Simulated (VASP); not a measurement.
**GdO: single point with PBE-based screened hybrid with 25 % exact exchange**

The system is GdO.

```
Gd O
1.0
     0.00000    2.68124    2.68124
     2.68124    0.00000    2.68124
     2.68124    2.68124    0.00000
Gd O
1 1
Direct
  0.00000 0.00000 0.00000
  0.25000 0.25000 0.25000
```

```json
{
 "Program": "VASP 6.6.1",
 "Task": "single point",
 "Functional": "PBE-based screened hybrid with 25 % exact exchange",
 "Potentials or basis": "VASP PAW PBE potentials, release 64 (Gd, O)",
 "Cutoff": "520 eV",
 "k mesh": "5 × 5 × 5",
 "Occupations": "fermi-dirac, width 0.05 eV",
 "Spin": "collinear spin, ferromagnetic start",
 "Starting moments": "[7.0, 0.0] μB",
 "Dipole correction": "no",
 "Grid for exact exchange (PRECFOCK)": "Normal",
 "Share of exact exchange": "0.25",
 "Further INCAR settings": "ALGO = Normal; EDIFF = 1e-07; NBANDS = 23",
 "Screening parameter": "0.3 1/Å"
}
```

```
Pressure                                              : 0.2 GPa
Band gap on the k mesh                                : zero (filled and empty bands overlap)
Net moment                                            : 7.98 μB per cell
Site moments                                          : Gd +7.07; O +0.02 μB
Valence electrons inside the program's atomic spheres : Gd 15.16; O 5.05
```

Levels at points of the mesh, in eV from the Fermi level:
Spin up:
| k point | band 14 | band 15 | band 16 | band 17 | band 18 | band 19 |
| --- | --- | --- | --- | --- | --- | --- |
| (0.00, 0.00, 0.00) | -6.54 | -6.54 | -2.71 | 3.10 | 3.10 | 5.02 |
Spin down:
```tsv
k point	band 4	band 5	band 6	band 7	band 8	band 9	band 10	band 11	band 12	band 13
(0.00, 0.00, 0.00)	-22.04	-21.64	-6.45	-6.45	-6.45	-0.76	3.31	3.31	3.31	3.69
```

Wall time 28 min on 4 MPI ranks on Oxide Virtual Turin-like Processor (shared host), peak memory 0.27 GiB a rank.

Caveat: the k points lie up to 0.41 Å⁻¹ apart, too coarse for converged energies and pressures of a metal; the PAW data sets were made with another functional, which shifts forces and pressure a little; spin-orbit coupling is left out, which moves the levels of the heavy elements; a cell with one magnetic atom can't hold antiferromagnetic order, which such compounds often take. The state reached can hang on the start; a lower one may exist.
